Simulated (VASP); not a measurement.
# Mg (P6_3/mmc) in VASP: notebook

Mg is run at these levels: PBEsol; tasks: single point, relaxation of cell and atoms.

All numbers are computed with VASP 6.6.1; they aren't measurements. Logs are shortened: lines on timing, memory, paths and dates and some standing lists are left out, and cuts for length are marked.

## (1) The cell of the first run

It takes space group P6_3/mmc (No. 194, hexagonal). Conventional cell: a = 3.174 Å, b = 3.174 Å, c = 5.172 Å, α = 90.00°, β = 90.00°, γ = 120.00°. Within 4.2 Å of Mg (site symmetry -6m2) lie 12 Mg at 3.17 Å.

## (2) Single point, PBEsol

INCAR

```
ALGO     = Normal         # electronic algorithm
EDIFF    = 1E-6           # SCF threshold, eV
ENCUT    = 600            # plane-wave cutoff, eV
GGA      = PS             # functional
GGA_COMPAT= F            
ISIF     = 2              # what is computed and relaxed
ISMEAR   = -1             # smearing method
LASPH    = T              # aspherical terms in the spheres
LCHARG   = F              # write CHGCAR
LREAL    = F              # projectors in reciprocal space
LWAVE    = F              # write WAVECAR
NBANDS   = 9              # bands
NELM     = 120            # most SCF steps
PREC     = Accurate       # precision mode
SIGMA    = 0.05           # smearing width, eV
```

KPOINTS

```
k-points
0
Gamma
  8 8 5
```

POSCAR

```
Mg
1.0
    3.1739190450     -0.0000277654      0.0000000000
   -1.5869341191      2.7487076213      0.0000000000
    0.0000000000      0.0000000000      5.1718237184
Mg
2
Direct
    0.3333331347      0.6666665673      0.2500000000
    0.6666668653      0.3333334327      0.7500000000
```

Potentials or basis: VASP PAW PBE potentials, release 64 (Mg).

Command:

```
cat potpaw_PBE.64/Mg/POTCAR > POTCAR
mpirun -np 1 vasp_std > vasp.out
```

OUTCAR:

```text
EDIFF = 1E-6
   ENCUT = 600
   GGA = PS
   ISIF = 2
   ISMEAR = -1
   LASPH = T
   LREAL = F
   NELM = 120
   PREC = Accurate

 ion  position               nearest neighbor table
   1  0.333  0.667  0.250-   2 3.17   2 3.17   2 3.17   2 3.17   2 3.17   2 3.17
   2  0.667  0.333  0.750-   1 3.17   1 3.17   1 3.17   1 3.17   1 3.17   1 3.17

  LATTYP: Found a hexagonal cell.
 ALAT       =     3.1739190451
 C/A-ratio  =     1.6294756246

  Lattice vectors:

 A1 = (   3.1739190450,  -0.0000277654,   0.0000000000)
 A2 = (  -1.5869341191,   2.7487076213,   0.0000000000)
 A3 = (   0.0000000000,   0.0000000000,   5.1718237184)

Analysis of symmetry for initial positions (statically):
=====================================================================
 Subroutine PRICEL returns:
 Original cell was already a primitive cell.

 Routine SETGRP: Setting up the symmetry group for a
 hexagonal supercell.

 Subroutine GETGRP returns: Found 24 space group operations
 (whereof 12 operations were pure point group operations)
 out of a pool of 24 trial point group operations.

The static configuration has the point symmetry D_3d.
 The point group associated with its full space group is D_6h.

Analysis of symmetry for dynamics (positions and initial velocities):
=====================================================================
 Subroutine PRICEL returns:
 Original cell was already a primitive cell.

 Routine SETGRP: Setting up the symmetry group for a
 hexagonal supercell.

 Subroutine GETGRP returns: Found 24 space group operations
 (whereof 12 operations were pure point group operations)
 out of a pool of 24 trial point group operations.

The dynamic configuration has the point symmetry D_3d.
 The point group associated with its full space group is D_6h.

 Subroutine INISYM returns: Found 24 space group operations
 (whereof 12 operations are pure point group operations),
 and found     1 'primitive' translations

----------------------------------------------------------------------------------------

                                     Primitive cell

  volume of cell :      45.1197

  direct lattice vectors                    reciprocal lattice vectors
     3.173919045 -0.000027765  0.000000000     0.315069489  0.181901675  0.000000000
    -1.586934119  2.748707621  0.000000000     0.000003183  0.363809174  0.000000000
     0.000000000  0.000000000  5.171823718     0.000000000  0.000000000  0.193355392

  length of vectors
     3.173919045  3.173917687  5.171823718     0.363809019  0.363809174  0.193355392

  position of ions in fractional coordinates (direct lattice)
     0.333333135  0.666666567  0.250000000
     0.666666865  0.333333433  0.750000000

  ion indices of the primitive-cell ions
   primitive index   ion index
                 1           1
                 2           2

----------------------------------------------------------------------------------------

 KPOINTS: k-points

Automatic generation of k-mesh.
 Grid dimensions read from file:
 generate k-points for:    8    8    5

 Generating k-lattice:

  Cartesian coordinates                     Fractional coordinates (reciprocal lattice)
     0.039383686  0.022737709  0.000000000     0.125000000 -0.000000000  0.000000000
     0.000000398  0.045476147  0.000000000     0.000000000  0.125000000  0.000000000
     0.000000000  0.000000000  0.038671078     0.000000000  0.000000000  0.200000000

  Length of vectors
     0.045476127  0.045476147  0.038671078

  Shift w.r.t. Gamma in fractional coordinates (k-lattice)
     0.000000000  0.000000000  0.000000000

 Subroutine IBZKPT returns following result:
 ===========================================

 Found     30 irreducible k-points:

 Following reciprocal coordinates:
            Coordinates               Weight
  0.000000  0.000000  0.000000      1.000000
  0.125000  0.000000  0.000000      6.000000
  0.250000  0.000000  0.000000      6.000000
  0.375000  0.000000  0.000000      6.000000
  0.500000  0.000000  0.000000      3.000000
  0.125000  0.125000  0.000000      6.000000
[... 16 lines left out ...]
  0.250000  0.000000  0.400000     12.000000
  0.375000  0.000000  0.400000     12.000000
 [... further k-points ...]
   k-points           NKPTS =     30   k-points in BZ     NKDIM =     30   number of bands    NBANDS=      9
   number of dos      NEDOS =    301   number of ions     NIONS =      2
   total plane-waves  NPLWV =  32928
   dimension x,y,z NGX =    28 NGY =   28 NGZ =   42
   dimension x,y,z NGXF=    56 NGYF=   56 NGZF=   84
   ions per type =               2
   NGX,Y,Z   is equivalent  to a cutoff of  14.67, 14.67, 13.50 a.u.
   NGXF,Y,Z  is equivalent  to a cutoff of  29.33, 29.33, 27.00 a.u.
 SYSTEM =  unknown system
   PREC   = accura    normal or accurate (medium, high low for compatibility)
   ISTART =      0    job   : 0-new  1-cont  2-samecut
   ICHARG =      2    charge: 1-file 2-atom 10-const
   ISPIN  =      1    spin polarized calculation?
   LNONCOLLINEAR =      F non collinear calculations
   LSORBIT =      F    spin-orbit coupling
   LASPH  =      T    aspherical Exc in radial PAW
   ENCUT  =  600.0 eV  44.10 Ry    6.64 a.u.   6.34  6.34 10.33*2*pi/ulx,y,z
   NELM   =    120;   NELMIN=  2; NELMDL= -5     # of ELM steps
   EDIFF  = 0.1E-05   stopping-criterion for ELM
   LREAL  =      F    real-space projection
   EDIFFG = 0.1E-04   stopping-criterion for IOM
   NSW    =      0    number of steps for IOM
   IBRION =     -1    ionic relax: 0-MD 1-quasi-New 2-CG
   NFREE  =      0    steps in history (QN), initial steepest desc. (CG)
   ISIF   =      2    stress and relaxation
   ISYM   =      2    0-nonsym 1-usesym 2-fastsym
   POTIM  = 0.5000    time-step for ionic-motion
   TEBEG  =    0.0;   TEEND  =   0.0 temperature during run
   PSTRESS=    0.0 pullay stress
   NELECT =       4.0000    total number of electrons
   NUPDOWN=      -1.0000    fix difference up-down
   EMIN   =  10.00;   EMAX   =-10.00  energy-range for DOS
   EFERMI =   0.00;   METHOD = LEGACY
   ISMEAR =    -1;   SIGMA  =   0.05  broadening in eV -4-tet -1-fermi 0-gaus
   EFERMI_NEDOS =   21; number of points for ismear=-14 and -15
   IALGO  =     38    algorithm
   IMIX   =      4    mixing-type and parameters
     AMIX     =   0.40;   BMIX     =  1.00
     AMIX_MAG =   1.60;   BMIX_MAG =  1.00
  volume/ion in A,a.u.               =      22.56       152.24
  Fermi-wavevector in a.u.,A,eV,Ry     =   0.729972  1.379447  7.249988  0.532859
  Thomas-Fermi vector in A             =   1.821826
   LORBIT       =      0    0 simple, 1 ext, 2 COOP (PROOUT), +10 PAW based schemes
   GGA     = PS    functional components
   LHFCALC =     F    Hartree Fock is set to
   AEXX    =    0.0000 exact exchange contribution
   IVDW    =     0    specifies the selected vdW correction
   LEPSILON=     F    determine dielectric tensor
   LRPA    =     F    only Hartree local field effects (RPA)
 non-spin polarized calculation
  energy-cutoff  :      600.00
  volume of cell :       45.12
 maximum number of plane-waves:      1521
 NGX is ok and might be reduce to    28
   NGX = 13   NGY = 13   NGZ = 21

 number of electron       4.0000000 magnetization

 Free energy of the ion-electron system (eV)
  ---------------------------------------------------
  ext. energy  EPLUGINS =         0.00000000
  ---------------------------------------------------
  free energy    TOTEN  =        -3.47670311 eV

  energy without entropy =       -3.47161879  energy(sigma->0) =       -3.47416095

 E-fermi :   2.6799     XC(G=0):  -8.5882

 val. band max:        2.6525015679   @ k =   0.2500   0.2500   0.2000
 cond. band min:       2.9419495175   @ k =   0.2500   0.1250   0.0000
 fundamental gap:      0.2894479496
 Fermi energy:         2.6798942041

 k-point     1 :       0.0000    0.0000    0.0000
  band No.  band energies     occupation
      1      -4.3214      2.00000
      2       0.9469      2.00000
      3       1.4153      2.00000
      4      13.7499      0.00000
      5      13.7499      0.00000
      6      13.9107      0.00000
      7      13.9107      0.00000
      8      14.5803      0.00000
      9      16.3198      0.00000

 k-point     2 :       0.1250    0.0000    0.0000
  band No.  band energies     occupation
      1      -4.0098      2.00000
      2       1.2314      2.00000
      3       1.7168      2.00000
      4      10.1752      0.00000
      5      12.0140      0.00000
      6      12.7525      0.00000
      7      14.9094      0.00000
      8      15.2823      0.00000
      9      15.9503      0.00000

 k-point     3 :       0.2500    0.0000    0.0000
  band No.  band energies     occupation
      1      -3.0812      2.00000
      2       2.0860      1.99999
      3       2.5853      1.73790
      4       6.5570      0.00000
      5      10.7157      0.00000
      6      10.7735      0.00000
      7      11.2695      0.00000
      8      13.0480      0.00000
      9      15.1935      0.00000

 k-point     4 :       0.3750    0.0000    0.0000
  band No.  band energies     occupation
      1      -1.5542      2.00000
      2       2.9712      0.00588
      3       3.5128      0.00000
      4       4.4537      0.00000
      5       8.1198      0.00000
      6       8.4939      0.00000
      7       9.9390      0.00000
      8      11.5643      0.00000
      9      14.3051      0.00000
[... 205 lines left out ...]
 k-point    22 :       0.1250    0.0000    0.4000
  band No.  band energies     occupation
      1      -3.1140      2.00000
      2      -2.0064      2.00000
      3       6.4908      0.00000
      4       9.4560      0.00000
      5      11.0274      0.00000
      6      11.8551      0.00000
      7      12.7561      0.00000
      8      13.6783      0.00000
      9      14.4023      0.00000

 k-point    23 :       0.2500    0.0000    0.4000
  band No.  band energies     occupation
      1      -2.1943      2.00000
      2      -1.0981      2.00000
      3       6.8510      0.00000
      4       7.6873      0.00000
      5       8.3133      0.00000
      6      10.3596      0.00000
      7      11.4685      0.00000
      8      12.4129      0.00000
      9      12.9662      0.00000

 k-point    24 :       0.3750    0.0000    0.4000
  band No.  band energies     occupation
      1      -0.6834      2.00000
      2       0.3881      2.00000
      3       4.0853      0.00000
      4       5.1145      0.00000
      5       8.7472      0.00000
      6      10.6905      0.00000
      7      10.9481      0.00000
      8      11.6328      0.00000
      9      12.3353      0.00000

 [... further k-points ...]
[... 5 lines left out ...]
  --------------------------------------------------------------------------------------
  -------------------------------------------------------------------------------------
  Total       -0.0233227     -0.0233227     -0.0249578     -0.0000000     -0.0000000      0.0000000
  in kB       -0.8281764     -0.8281759     -0.8862391     -0.0000004     -0.0000000      0.0000000
  external PRESSURE =      -0.8475305 kB  Pullay stress =       0.0000000 kB

 VOLUME and BASIS-vectors are now :
 -----------------------------------------------------------------------------
  energy-cutoff  :      600.00
  volume of cell :       45.12
      direct lattice vectors                 reciprocal lattice vectors
     3.173919045 -0.000027765  0.000000000     0.315069489  0.181901675  0.000000000
    -1.586934119  2.748707621  0.000000000     0.000003183  0.363809174  0.000000000
     0.000000000  0.000000000  5.171823718     0.000000000  0.000000000  0.193355392

 POSITION                                       TOTAL-FORCE (eV/Angst)
 -----------------------------------------------------------------------------------
      0.00002      1.83246      1.29296        -0.000000     -0.000000      0.000000
      1.58697      0.91622      3.87887         0.000000      0.000000      0.000000
 -----------------------------------------------------------------------------------
    total drift:                                0.000002      0.000001      0.000000

  FREE ENERGIE OF THE ION-ELECTRON SYSTEM (eV)
  ---------------------------------------------------
  free  energy   TOTEN  =        -3.4767031120 eV

  energy  without entropy=       -3.4716187941  energy(sigma->0) =       -3.47416095
```

Wall time 15 s (1 thread of Intel Xeon 8259CL, shared host); peak memory 0.17 GiB.

What came out:

```
Free energy            : -3.4767 eV
Pressure               : -0.1 GPa
Band gap on the k mesh : zero (bands 2 and 3 overlap by 2.28 eV)
```

Levels at points of the mesh, in eV from the Fermi level:
| k point | band 1 | band 2 | band 3 | band 4 | band 5 |
| --- | --- | --- | --- | --- | --- |
| (0.00, 0.00, 0.00) | -7.00 | -1.73 | -1.26 | 11.07 | 11.07 |
| (0.50, 0.00, 0.00) | -2.16 | -2.13 | 2.68 | 3.02 | 3.31 |

Caveat: the PAW data sets were made with another functional, which shifts forces and pressure a little.

## (3) Relaxation of cell and atoms, PBEsol

This run uses another cell than the first one, of 23.24 Å³/atom.

INCAR

```
  PREC = Accurate
  ENCUT = 600
  EDIFF = 1E-7
  ISMEAR = -1
  SIGMA = 0.05
  LREAL = F
  LASPH = T
  NELM = 120
  ALGO = Normal
  ISIF = 3
  LWAVE = F
  LCHARG = F
  GGA = PS
  IBRION = 2
  NSW = 80
  EDIFFG = -0.03
  GGA_COMPAT = F
  NELMIN = 4
```

KPOINTS

```
Automatic mesh
0
Gamma
  8 8 5
```

POSCAR

```
Mg
1.0
    3.2093000000      0.0000000000      0.0000000000
   -1.6046000000      2.7793000000      0.0000000000
    0.0000000000      0.0000000000      5.2103000000
Mg
2
Direct
    0.3333333333      0.6666666667      0.2500000000
    0.6666666667      0.3333333333      0.7500000000
```

Potentials or basis: VASP PAW PBE potentials, release 64 (Mg).

Command:

```
cat potpaw_PBE.64/Mg/POTCAR > POTCAR
mpirun -np 1 vasp_std > vasp.out
```

It took 43 s on 1 thread of Intel Xeon 8259CL, shared host; peak memory 0.19 GiB.

It converged, with:

* Free energy: -3.4767 eV
* Relaxed volume: 22.51 Å³/atom
* Relaxed cell: a = 3.172 Å, b = 3.172 Å, c = 5.166 Å, α = 90.00°, β = 90.00°, γ = 120.00°
* Space group after relaxing (to 0.1 Å): P6_3/mmc (No. 194)
* Energy gained by relaxing: 2.7 meV/atom
* Ionic steps: 3
* Pressure after relaxing: 0.0 GPa
* Band gap on the k mesh: zero (bands 2 and 3 overlap by 2.27 eV)

The path:
| step | energy change (eV) | largest force (eV/Å) | pressure (GPa) | volume (Å³) |
| --- | --- | --- | --- | --- |
| 1 | 0.0000 | 0.0000 | -1.13 | 46.47 |
| 2 | -0.0050 | 0.0000 | -0.30 | 45.38 |
| 3 | -0.0054 | 0.0000 | -0.01 | 45.02 |

Final structure:
```xyz
2
Lattice="3.1725 0.0000 0.0000 -1.5862 2.7474 0.0000 0.0000 0.0000 5.1656" Properties=species:S:1:pos:R:3 pbc="T T T"
Mg    0.0000    1.8316    1.2914
Mg    1.5863    0.9158    3.8742
```

Levels at points of the mesh, in eV from the Fermi level:
| k point | band 1 | band 2 | band 3 | band 4 | band 5 | band 6 |
| --- | --- | --- | --- | --- | --- | --- |
| (0.00, 0.00, 0.00) | -7.01 | -1.73 | -1.26 | 11.07 | 11.07 | 11.24 |
| (0.50, 0.00, 0.00) | -2.17 | -2.13 | 2.68 | 3.02 | 3.32 | 3.74 |
| (0.00, 0.50, 0.00) | -2.17 | -2.13 | 2.68 | 3.02 | 3.32 | 3.74 |

Caveat: the PAW data sets were made with another functional, which shifts forces and pressure a little.

The gap in the log of VASP goes by the Fermi energy; the results here count the filled bands.